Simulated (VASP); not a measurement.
# Sb (R-3m) in VASP: further runs

Runs on Sb. Level: PBEsol. Tasks: single point.

All numbers are computed with VASP 6.6.1; they aren't measurements. Logs are shortened: lines on timing, memory, paths and dates and some standing lists are left out, and cuts for length are marked.

## Step 1: The cell of the first run

The structure is trigonal, space group R-3m (No. 166). The conventional cell has a = 3.868 Å, b = 3.868 Å, c = 5.094 Å, α = 90.00°, β = 90.00°, γ = 120.00°. Within 3.7 Å of Sb (site symmetry -3m) lie 6 Sb at 2.81 Å.

## Step 2: Single point, PBEsol

Contents of INCAR:

```
PREC = Accurate ; ENCUT = 520
EDIFF = 1E-6 ; ISMEAR = -1
SIGMA = 0.05 ; LREAL = F
LASPH = T ; NELM = 80
ALGO = Normal ; ISIF = 2
LWAVE = F ; LCHARG = F
GGA = PS ; NBANDS = 12
```

Contents of KPOINTS:

```
Automatic mesh
0
Gamma
  8 8 8
```

Contents of POSCAR:

```
Sb
1.0
    1.9339264557      1.1165529598      3.3962739172
   -1.9339264557      1.1165529598      3.3962739172
    0.0000000000     -2.2331059195      3.3962739172
Sb
2
Direct
    0.7500008637      0.7500008637      0.7500008637
    0.2499991363      0.2499991363      0.2499991363
```

Potentials or basis: VASP PAW PBE potentials, release 64 (Sb).

On the command line:

```bash
cat potpaw_PBE.64/Sb/POTCAR > POTCAR
mpirun -np 1 vasp_std > vasp.out
```

OUTCAR:

```text
PREC = Accurate
   ENCUT = 520
   EDIFF = 1E-6
   ISMEAR = -1
   LREAL = F
   LASPH = T
   NELM = 80
   ISIF = 2
   GGA = PS

 ion  position               nearest neighbor table
   1  0.750  0.750  0.750-   2 2.81   2 2.81   2 2.81   2 2.81   2 2.81   2 2.81
   2  0.250  0.250  0.250-   1 2.81   1 2.81   1 2.81   1 2.81   1 2.81   1 2.81

  LATTYP: Found a trigonal (rhomboedric) cell.
 ALAT       =     4.0646572511
 COS(alpha) =     0.5472462618

  Lattice vectors:

 A1 = (   1.9339264557,   1.1165529598,   3.3962739172)
 A2 = (  -1.9339264557,   1.1165529598,   3.3962739172)
 A3 = (   0.0000000000,  -2.2331059195,   3.3962739172)

Analysis of symmetry for initial positions (statically):
=====================================================================
 Subroutine PRICEL returns following result:

  LATTYP: Found a trigonal (rhomboedric) cell.
 ALAT       =     2.8054395295
 COS(alpha) =     0.0495891644

  Lattice vectors:

 A1 = (   0.0000000000,   2.2331059196,   1.6981545588)
 A2 = (  -1.9339264557,  -1.1165529597,   1.6981193584)
 A3 = (   1.9339264557,  -1.1165529597,   1.6981545588)

   2 primitive cells build up your supercell.

 Routine SETGRP: Setting up the symmetry group for a
 trigonal (rhombohedral) supercell.

 Subroutine GETGRP returns: Found 12 space group operations
 (whereof 12 operations were pure point group operations)
 out of a pool of 12 trial point group operations.

The static configuration has the point symmetry D_3d.

Analysis of symmetry for dynamics (positions and initial velocities):
=====================================================================
 Subroutine PRICEL returns following result:

  LATTYP: Found a trigonal (rhomboedric) cell.
 ALAT       =     2.8054395295
 COS(alpha) =     0.0495891644

  Lattice vectors:

 A1 = (   0.0000000000,   2.2331059196,   1.6981545588)
 A2 = (  -1.9339264557,  -1.1165529597,   1.6981193584)
 A3 = (   1.9339264557,  -1.1165529597,   1.6981545588)

   2 primitive cells build up your supercell.

 Routine SETGRP: Setting up the symmetry group for a
 trigonal (rhombohedral) supercell.

 Subroutine GETGRP returns: Found 12 space group operations
 (whereof 12 operations were pure point group operations)
 out of a pool of 12 trial point group operations.

The dynamic configuration has the point symmetry D_3d.

 Subroutine INISYM returns: Found 12 space group operations
 (whereof 12 operations are pure point group operations),
 and found     2 'primitive' translations

----------------------------------------------------------------------------------------

                                     Primitive cell

  volume of cell :      22.0011

  direct lattice vectors                    reciprocal lattice vectors
     0.000000000  2.233105920  1.698154559    -0.000001786  0.298536831  0.196292873
    -1.933926456 -1.116552960  1.698119358    -0.258543159 -0.149269962  0.196292873
     1.933926456 -1.116552960  1.698154559     0.258539586 -0.149269962  0.196292873

  length of vectors
     2.805439529  2.805418223  2.805439529     0.357288582  0.357291168  0.357288582

  position of ions in fractional coordinates (direct lattice)
     0.499996545  0.499996545  0.499996545

  ion indices of the primitive-cell ions
   primitive index   ion index
                 1           1

----------------------------------------------------------------------------------------

 KPOINTS: Automatic mesh

Automatic generation of k-mesh.
 Grid dimensions read from file:
 generate k-points for:    8    8    8

 Generating k-lattice:

  Cartesian coordinates                     Fractional coordinates (reciprocal lattice)
     0.032317672  0.018658616  0.012268347     0.125000000  0.000000000  0.000000000
    -0.032317672  0.018658616  0.012268347     0.000000000  0.125000000  0.000000000
     0.000000000 -0.037317233  0.012268347     0.000000000  0.000000000  0.125000000

  Length of vectors
     0.039282161  0.039282161  0.039282161

  Shift w.r.t. Gamma in fractional coordinates (k-lattice)
     0.000000000  0.000000000  0.000000000

 Subroutine IBZKPT returns following result:
 ===========================================

 Found     65 irreducible k-points:

 Following reciprocal coordinates:
            Coordinates               Weight
  0.000000  0.000000  0.000000      1.000000
  0.125000 -0.000000  0.000000      6.000000
  0.250000 -0.000000  0.000000      6.000000
  0.375000 -0.000000 -0.000000      6.000000
  0.500000 -0.000000  0.000000      3.000000
  0.125000  0.125000  0.000000      6.000000
[... 16 lines left out ...]
  0.250000  0.125000  0.125000      6.000000
  0.375000  0.125000  0.125000      6.000000
 [... further k-points ...]
   k-points           NKPTS =     65   k-points in BZ     NKDIM =     65   number of bands    NBANDS=     12
   number of dos      NEDOS =    301   number of ions     NIONS =      2
   total plane-waves  NPLWV =  27000
   dimension x,y,z NGX =    30 NGY =   30 NGZ =   30
   dimension x,y,z NGXF=    60 NGYF=   60 NGZF=   60
   ions per type =               2
   NGX,Y,Z   is equivalent  to a cutoff of  12.27, 12.27, 12.27 a.u.
   NGXF,Y,Z  is equivalent  to a cutoff of  24.54, 24.54, 24.54 a.u.
 SYSTEM =  unknown system
   PREC   = accura    normal or accurate (medium, high low for compatibility)
   ISTART =      0    job   : 0-new  1-cont  2-samecut
   ICHARG =      2    charge: 1-file 2-atom 10-const
   ISPIN  =      1    spin polarized calculation?
   LNONCOLLINEAR =      F non collinear calculations
   LSORBIT =      F    spin-orbit coupling
   LASPH  =      T    aspherical Exc in radial PAW
   ENCUT  =  520.0 eV  38.22 Ry    6.18 a.u.   7.56  7.56  7.56*2*pi/ulx,y,z
   NELM   =     80;   NELMIN=  2; NELMDL= -5     # of ELM steps
   EDIFF  = 0.1E-05   stopping-criterion for ELM
   LREAL  =      F    real-space projection
   EDIFFG = 0.1E-04   stopping-criterion for IOM
   NSW    =      0    number of steps for IOM
   IBRION =     -1    ionic relax: 0-MD 1-quasi-New 2-CG
   NFREE  =      0    steps in history (QN), initial steepest desc. (CG)
   ISIF   =      2    stress and relaxation
   ISYM   =      2    0-nonsym 1-usesym 2-fastsym
   POTIM  = 0.5000    time-step for ionic-motion
   TEBEG  =    0.0;   TEEND  =   0.0 temperature during run
   PSTRESS=    0.0 pullay stress
   NELECT =      10.0000    total number of electrons
   NUPDOWN=      -1.0000    fix difference up-down
   EMIN   =  10.00;   EMAX   =-10.00  energy-range for DOS
   EFERMI =   0.00;   METHOD = LEGACY
   ISMEAR =    -1;   SIGMA  =   0.05  broadening in eV -4-tet -1-fermi 0-gaus
   EFERMI_NEDOS =   21; number of points for ismear=-14 and -15
   IALGO  =     38    algorithm
   IMIX   =      4    mixing-type and parameters
     AMIX     =   0.40;   BMIX     =  1.00
     AMIX_MAG =   1.60;   BMIX_MAG =  1.00
  volume/ion in A,a.u.               =      22.00       148.47
  Fermi-wavevector in a.u.,A,eV,Ry     =   0.999042  1.887916 13.579770  0.998085
  Thomas-Fermi vector in A             =   2.131306
   LORBIT       =      0    0 simple, 1 ext, 2 COOP (PROOUT), +10 PAW based schemes
   GGA     = PS    functional components
   LHFCALC =     F    Hartree Fock is set to
   AEXX    =    0.0000 exact exchange contribution
   IVDW    =     0    specifies the selected vdW correction
   LEPSILON=     F    determine dielectric tensor
   LRPA    =     F    only Hartree local field effects (RPA)
 non-spin polarized calculation
  energy-cutoff  :      520.00
  volume of cell :       44.00
 maximum number of plane-waves:      1204
   NGX = 15   NGY = 15   NGZ = 15

 number of electron      10.0000000 magnetization

 Free energy of the ion-electron system (eV)
  ---------------------------------------------------
  ext. energy  EPLUGINS =         0.00000000
  ---------------------------------------------------
  free energy    TOTEN  =        -8.05186141 eV

  energy without entropy =       -8.04688379  energy(sigma->0) =       -8.04937260

 E-fermi :  11.4711     XC(G=0): -11.0941

 val. band max:       11.4407551752   @ k =  -0.3750   0.3750   0.2500
 cond. band min:      11.5854633931   @ k =  -0.3750   0.2500   0.1250
 fundamental gap:      0.1447082179
 Fermi energy:        11.4710561943

 k-point     1 :       0.0000    0.0000    0.0000
  band No.  band energies     occupation
      1      -3.7778      2.00000
      2       8.3465      2.00000
      3       8.9541      2.00000
      4       9.5631      2.00000
      5       9.5631      2.00000
      6      15.2103      0.00000
      7      15.3685      0.00000
      8      15.3685      0.00000
      9      15.6510      0.00000
     10      16.1733      0.00000
     11      16.1733      0.00000
     12      17.3238      0.00000

 k-point     2 :       0.1250   -0.0000    0.0000
  band No.  band energies     occupation
      1      -3.5421      2.00000
      2       6.7955      2.00000
      3       8.5692      2.00000
      4       9.5458      2.00000
      5      10.8033      2.00000
      6      14.3520      0.00000
      7      14.3785      0.00000
      8      14.8053      0.00000
      9      15.5781      0.00000
     10      15.8250      0.00000
     11      16.6291      0.00000
     12      19.2561      0.00000

 k-point     3 :       0.2500   -0.0000    0.0000
  band No.  band energies     occupation
      1      -2.8366      2.00000
      2       4.3184      2.00000
      3       8.7236      2.00000
      4       9.5875      2.00000
      5      11.3976      1.62584
      6      12.6307      0.00000
      7      12.7831      0.00000
      8      13.6148      0.00000
      9      16.0923      0.00000
     10      17.4449      0.00000
     11      17.8942      0.00000
     12      22.4759      0.00000
[... 286 lines left out ...]
 k-point    23 :       0.2500    0.1250    0.1250
  band No.  band energies     occupation
      1      -3.1942      2.00000
      2       5.0595      2.00000
      3       7.9119      2.00000
      4      10.3218      2.00000
      5      12.2791      0.00000
      6      12.6301      0.00000
      7      13.3303      0.00000
      8      15.4705      0.00000
      9      16.0450      0.00000
     10      16.6187      0.00000
     11      17.4741      0.00000
     12      19.8090      0.00000

 k-point    24 :       0.3750    0.1250    0.1250
  band No.  band energies     occupation
      1      -2.3517      2.00000
      2       3.4381      2.00000
      3       6.8652      2.00000
      4      10.9558      1.99993
      5      10.9730      1.99991
      6      11.9059      0.00033
      7      12.8660      0.00000
      8      15.2680      0.00000
      9      16.9281      0.00000
     10      17.6440      0.00000
     11      18.9489      0.00000
     12      21.8247      0.00000

 [... further k-points ...]

------------------------ aborting loop because EDIFF is reached ----------------------------------------

  FORCE on cell =-STRESS in cart. coord.  units (eV):
  Direction    XX          YY          ZZ          XY          YZ          ZX
  --------------------------------------------------------------------------------------
  -------------------------------------------------------------------------------------
  Total        8.4662530      8.4662530      8.5026377      0.0000000      0.0000000      0.0000000
  in kB      308.2680969    308.2680968    309.5929170      0.0000000      0.0000000      0.0000000
  external PRESSURE =     308.7097036 kB  Pullay stress =       0.0000000 kB

 VOLUME and BASIS-vectors are now :
 -----------------------------------------------------------------------------
  energy-cutoff  :      520.00
  volume of cell :       44.00
      direct lattice vectors                 reciprocal lattice vectors
     1.933926456  1.116552960  3.396273917     0.258541372  0.149268931  0.098146775
    -1.933926456  1.116552960  3.396273917    -0.258541372  0.149268931  0.098146775
     0.000000000 -2.233105919  3.396273917     0.000000000 -0.298537862  0.098146775

 POSITION                                       TOTAL-FORCE (eV/Angst)
 -----------------------------------------------------------------------------------
      0.00000      0.00000      7.64163         0.000000      0.000000      0.000000
      0.00000      0.00000      2.54720         0.000000     -0.000000     -0.000000
 -----------------------------------------------------------------------------------
    total drift:                               -0.000000      0.000000     -0.000000

  FREE ENERGIE OF THE ION-ELECTRON SYSTEM (eV)
  ---------------------------------------------------
  free  energy   TOTEN  =        -8.0518614057 eV

  energy  without entropy=       -8.0468837917  energy(sigma->0) =       -8.04937260
```

It took 13 s on 1 thread of AMD EPYC 9R45 (Zen 5), shared host; peak memory 0.15 GiB.

What came out:

- Free energy: -8.0519 eV
- Pressure: 30.9 GPa
- Band gap on the k mesh: zero (bands 5 and 6 overlap by 1.82 eV)

Caveat: the cell stands under pressure; the PAW data sets were made with another functional, which shifts forces and pressure a little; spin-orbit coupling is left out, which moves the levels of the heavy elements.

## Step 3: Single point, PBEsol

This run uses another cell than the first one, of 27.31 Å³/atom.

Contents of INCAR:

```
SYSTEM = Sb
PREC     = Accurate       ! precision mode
ENCUT    = 520            ! plane-wave cutoff, eV
EDIFF    = 1E-6           ! SCF threshold, eV
ISMEAR   = -1             ! smearing method
SIGMA    = 0.05           ! smearing width, eV
LREAL    = .FALSE.        ! projectors in reciprocal space
LASPH    = .TRUE.         ! aspherical terms in the spheres
NELM     = 100            ! most SCF steps
ALGO     = Normal         ! electronic algorithm
ISIF     = 2              ! what is computed and relaxed
LWAVE    = .FALSE.        ! write WAVECAR
LCHARG   = .TRUE.         ! write CHGCAR
GGA      = PS             ! functional
LELF     = .TRUE.         ! ELF
LVHAR    = .TRUE.       
NBANDS   = 12             ! bands
```

Contents of KPOINTS:

```
Automatic mesh
0
G
  8 8 8
  0 0 0
```

Contents of POSCAR:

```
Sb
1.0
    2.1164774816      1.2219488437      3.5199482656
   -2.1164774816      1.2219488437      3.5199482656
    0.0000000000     -2.4438976874      3.5199482656
Sb
2
Direct
    0.7598900729      0.7598900729      0.7598900729
    0.2401099271      0.2401099271      0.2401099271
```

Potentials or basis: VASP PAW PBE potentials, release 64 (Sb).

On the command line:

```bash
cat potpaw_PBE.64/Sb/POTCAR > POTCAR
mpirun -np 1 vasp_std > vasp.out
```

OUTCAR:

```text
SYSTEM = Sb
   PREC = Accurate
   ENCUT = 520
   EDIFF = 1E-6
   ISMEAR = -1
   LREAL = .FALSE.
   LASPH = .TRUE.
   NELM = 100
   ISIF = 2
   GGA = PS

 ion  position               nearest neighbor table
   1  0.760  0.760  0.760-   2 2.89   2 2.89   2 2.89   2 3.14   2 3.14   2 3.14
   2  0.240  0.240  0.240-   1 2.89   1 2.89   1 2.89   1 3.14   1 3.14   1 3.14

  LATTYP: Found a trigonal (rhomboedric) cell.
 ALAT       =     4.2851688064
 COS(alpha) =     0.5121105465

  Lattice vectors:

 A1 = (   2.1164774816,   1.2219488437,   3.5199482656)
 A2 = (  -2.1164774816,   1.2219488437,   3.5199482656)
 A3 = (   0.0000000000,  -2.4438976874,   3.5199482656)

Analysis of symmetry for initial positions (statically):
=====================================================================
 Subroutine PRICEL returns:
 Original cell was already a primitive cell.

 Routine SETGRP: Setting up the symmetry group for a
 trigonal (rhombohedral) supercell.

 Subroutine GETGRP returns: Found 12 space group operations
 (whereof 12 operations were pure point group operations)
 out of a pool of 12 trial point group operations.

The static configuration has the point symmetry D_3d.

[... 166 lines left out ...]
 Fermi energy:         8.3119470349

 k-point     1 :       0.0000    0.0000    0.0000
  band No.  band energies     occupation
      1      -5.0129      2.00000
      2       4.1988      2.00000
      3       6.3219      2.00000
      4       6.3827      2.00000
      5       6.3827      2.00000
      6      11.1669      0.00000
      7      11.4980      0.00000
      8      11.4980      0.00000
      9      13.0493      0.00000
     10      13.0493      0.00000
     11      13.2120      0.00000
     12      14.6993      0.00000
[... 331 lines left out ...]
 k-point    24 :       0.3750    0.1250    0.1250
  band No.  band energies     occupation
      1      -3.8619      2.00000
      2       0.6699      2.00000
      3       4.8589      2.00000
      4       7.1322      2.00000
      5       8.4136      0.23148
      6       8.4835      0.06263
      7       8.8174      0.00008
      8      11.8457      0.00000
      9      13.2273      0.00000
     10      14.1183      0.00000
     11      16.2456      0.00000
     12      17.4697      0.00000

 [... further k-points ...]
[... 5 lines left out ...]
  --------------------------------------------------------------------------------------
  -------------------------------------------------------------------------------------
  Total        1.7808973      1.7808973      1.7853865      0.0000000      0.0000000      0.0000000
  in kB       52.2390483     52.2390483     52.3707291      0.0000000      0.0000000      0.0000000
  external PRESSURE =      52.2829419 kB  Pullay stress =       0.0000000 kB

 VOLUME and BASIS-vectors are now :
 -----------------------------------------------------------------------------
  energy-cutoff  :      520.00
  volume of cell :       54.62
      direct lattice vectors                 reciprocal lattice vectors
     2.116477482  1.221948844  3.519948266     0.236241587  0.136394144  0.094698362
    -2.116477482  1.221948844  3.519948266    -0.236241587  0.136394144  0.094698362
     0.000000000 -2.443897687  3.519948266     0.000000000 -0.272788288  0.094698362

 POSITION                                       TOTAL-FORCE (eV/Angst)
 -----------------------------------------------------------------------------------
      0.00000      0.00000      8.02432         0.000000      0.000000     -0.042677
      0.00000      0.00000      2.53552         0.000000     -0.000000      0.042677
 -----------------------------------------------------------------------------------
    total drift:                               -0.000000     -0.000000     -0.000000

  FREE ENERGIE OF THE ION-ELECTRON SYSTEM (eV)
  ---------------------------------------------------
  free  energy   TOTEN  =        -9.0502542584 eV

  energy  without entropy=       -9.0461307554  energy(sigma->0) =       -9.04819251
```

OSZICAR:

```text
N       E                     dE             d eps       ncg     rms          rms(c)
DAV:   1     0.349051363155E+02    0.34905E+02   -0.36758E+03  1560   0.666E+02
DAV:   2    -0.715107898925E+01   -0.42056E+02   -0.40935E+02  2056   0.112E+02
DAV:   3    -0.904870940273E+01   -0.18976E+01   -0.18746E+01  1912   0.257E+01
DAV:   4    -0.906493796082E+01   -0.16229E-01   -0.16226E-01  1784   0.282E+00
DAV:   5    -0.906511820969E+01   -0.18025E-03   -0.18025E-03  1900   0.331E-01    0.323E+00
DAV:   6    -0.905580105522E+01    0.93172E-02   -0.15608E-03  1840   0.232E-01    0.195E+00
DAV:   7    -0.905022451678E+01    0.55765E-02   -0.38535E-03  1748   0.357E-01    0.510E-02
DAV:   8    -0.905025105864E+01   -0.26542E-04   -0.90380E-05  1836   0.624E-02    0.125E-02
DAV:   9    -0.905025469139E+01   -0.36327E-05   -0.61048E-06  1884   0.155E-02    0.454E-03
DAV:  10    -0.905025425844E+01    0.43295E-06   -0.48063E-07  1208   0.392E-03
   1 F= -.90502543E+01 E0= -.90481925E+01  d E =-.412350E-02
```

Run time: 18 s. Hardware: 1 thread of AMD EPYC 9R45 (Zen 5), shared host; peak memory 0.16 GiB.

Results:

| Property | Result |
| --- | --- |
| Free energy | -9.0503 eV |
| Pressure | 5.2 GPa |
| Largest force | 0.043 eV/Å |
| Band gap on the k mesh | zero (bands 5 and 6 overlap by 0.44 eV) |

Forces in eV/Å, atoms in the order of the input:
```
Sb   0.000  0.000 -0.043
Sb   0.000  0.000  0.043
```

Levels at points of the mesh, in eV from the Fermi level:
| k point | band 3 | band 4 | band 5 | band 6 | band 7 | band 8 |
| --- | --- | --- | --- | --- | --- | --- |
| (0.00, 0.00, 0.00) | -1.99 | -1.93 | -1.93 | 2.85 | 3.19 | 3.19 |
| (0.50, 0.00, 0.00) | -1.56 | -1.36 | -0.43 | -0.07 | 0.02 | 0.33 |
| (0.50, 0.50, 0.00) | -6.17 | -4.10 | -4.08 | 1.48 | 5.67 | 5.85 |
| (0.50, 0.50, 0.50) | -1.20 | -1.20 | -0.34 | -0.34 | -0.21 | 0.82 |

Caveat: the cell stands under pressure; the PAW data sets were made with another functional, which shifts forces and pressure a little; spin-orbit coupling is left out, which moves the levels of the heavy elements.

The gap in the log of VASP goes by the Fermi energy; the results here count the filled bands.